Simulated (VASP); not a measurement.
Set up this calculation in VASP 6.6.1, as the native input.

```yaml
Task: single point
Functional: PBE
Potentials_or_basis: VASP PAW PBE potentials, release 64 (Mn_pv, Si)
Cutoff: 520 eV
k_mesh: 8 × 8 × 8
Occupations: gaussian, width 0.1 eV
Spin: no spin polarisation
Dipole_correction: no
Further_INCAR_settings: ALGO = Normal; EDIFF = 1e-06; NBANDS = 44
```

The structure of MnSi lies in POSCAR:

```
MnSi
1.0
    4.4977146165      0.0000000000      0.0000000000
    0.0000000000      4.4977146165      0.0000000000
    0.0000000000      0.0000000000      4.4977146165
Mn Si
4 4
Direct
    0.3628419311      0.1371580689      0.8628419311
    0.1371580689      0.8628419311      0.3628419311
    0.8628419311      0.3628419311      0.1371580689
    0.6371580689      0.6371580689      0.6371580689
    0.6543870425      0.8456129575      0.1543870425
    0.8456129575      0.1543870425      0.6543870425
    0.1543870425      0.6543870425      0.8456129575
    0.3456129575      0.3456129575      0.3456129575
```

The input as run:

INCAR

```
PREC     = Accurate       # precision mode
ENCUT    = 520            # plane-wave cutoff, eV
EDIFF    = 1E-6           # SCF threshold, eV
ISMEAR   = 0              # smearing method
SIGMA    = 0.1            # smearing width, eV
LREAL    = False          # projectors in reciprocal space
LASPH    = True           # aspherical terms in the spheres
NELM     = 100            # most SCF steps
ALGO     = Normal         # electronic algorithm
ISIF     = 2              # what is computed and relaxed
LWAVE    = False          # write WAVECAR
LCHARG   = False          # write CHGCAR
GGA      = PE             # functional
NBANDS   = 44             # bands
```

KPOINTS

```
Automatic mesh
0
Gamma
  8 8 8
```

Potentials or basis: VASP PAW PBE potentials, release 64 (Mn_pv, Si).

Launch:

```console
$ cat potpaw_PBE.64/Mn_pv/POTCAR potpaw_PBE.64/Si/POTCAR > POTCAR
$ mpirun -np 1 vasp_std > vasp.out
```

It gave:

```json
{
  "Pressure": "0.0 GPa",
  "Largest force": "0.013 eV/Å",
  "Band gap on the k mesh": "zero (bands 34 and 35 overlap by 0.49 eV)"
}
```

Caveat: the run has no spin polarisation.

It took 74 s on 1 thread of Intel(R) Xeon(R) 6975P-C (Granite Rapids), with other jobs on the host, peak memory 0.28 GiB.
